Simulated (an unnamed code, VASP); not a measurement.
This is a calculation of NbSN for the unnamed code.

input.yaml

```yaml
crystal:
  lattice:
    - [3.592176, 0.0, 0.0]
    - [0.0, 3.592176, 0.0]
    - [0.0, 0.0, 6.122316]
  atoms:
    - { symbol: Nb, position: [0.008527, 0.488648, 0.816282] }
    - { symbol: Nb, position: [0.495503, -0.009367, 0.183197] }
    - { symbol: S, position: [-0.004925, 0.503753, 0.390196] }
    - { symbol: S, position: [0.492291, 0.019133, 0.617949] }
    - { symbol: "N", position: [-0.004308, 0.000866, 0.00305] }
    - { symbol: "N", position: [0.511724, 0.512379, -0.005733] }
hamiltonian:
  xc: pbe
  pseudopotentials: { kind: paw }
kpoints:
  mp_grid: { grid: [7, 7, 5] }
scf:
  occupations: { method: fermi_dirac, width: 0.05 }
output:
  forces: true
  stress: true
  eigenvalues: true
```

Potentials or basis: unnamed-code PAW.

Launch:

```sh
$ dft run input.yaml --threads 2 --pin off --max-ram 5120MiB --backend cpu --events-out ev --progress --plain --runs-dir out
```

Problem. Set up the same calculation for VASP 6.6.1. Potentials there: VASP PAW PBE potentials, release 64 (Nb_sv, S, N).

Solution. As run (the cutoff follows the program's own potentials):

INCAR

```
SYSTEM = NbSN
PREC = Accurate
ENCUT = 520
EDIFF = 1E-7
ISMEAR = -1
SIGMA = 0.05
LREAL = .FALSE.
LASPH = .TRUE.
NELM = 60
ALGO = Normal
ISIF = 2
LWAVE = .FALSE.
LCHARG = .FALSE.
GGA = PE
NBANDS = 33
```

The input KPOINTS:

```
Automatic mesh
0
G
  7 7 5
  0 0 0
```

File POSCAR:

```
NbSN
1.0
    3.5921760000      0.0000000000      0.0000000000
    0.0000000000      3.5921760000      0.0000000000
    0.0000000000      0.0000000000      6.1223160000
Nb S N
2 2 2
Direct
    0.0085270000      0.4886480000      0.8162820000
    0.4955030000     -0.0093670000      0.1831970000
   -0.0049250000      0.5037530000      0.3901960000
    0.4922910000      0.0191330000      0.6179490000
   -0.0043080000      0.0008660000      0.0030500000
    0.5117240000      0.5123790000     -0.0057330000
```

Potentials or basis: VASP PAW PBE potentials, release 64 (Nb_sv, S, N).

Command:

```console
$ cat potpaw_PBE.64/Nb_sv/POTCAR potpaw_PBE.64/S/POTCAR potpaw_PBE.64/N/POTCAR > POTCAR
$ mpirun -np 1 vasp_std > vasp.out
```

Both were run:

|  | VASP | unnamed code | unnamed code less VASP |
| --- | --- | --- | --- |
| gap on the k mesh at the Fermi level (eV) | none | none | - |
| pressure (GPa) | -2.6 | -2.2 | +0.34 |
| traceless stress, the component that is largest in VASP (GPa) | 0.54 | 0.53 | -0.013 |
| rms of the force components (eV/Å) | 0.403 | 0.405 | +0.0021 |

Atom by atom the forces differ by 0.004 eV/Å (rms over components). A gap of «none» marks a metal or a gap that the smearing closes.

How long it took:

|  | unnamed code | VASP |
| --- | --- | --- |
| wall time | 9.1 s | not given |
| run on | 2 threads | 1 core |
| processor | AMD EPYC 7B13 (Zen 3) | AMD EPYC 7R43 (Zen 3) |
| launch command | `dft run input.yaml --threads 2 --pin off --max-ram 5120MiB --backend cpu --events-out ev --progress --plain --runs-dir out` | `mpirun -np 1 vasp_std > vasp.out` |

Each time is that of a single run on a shared host, so it is rough. A time includes anything else that the run computed. The unnamed code was a development build.
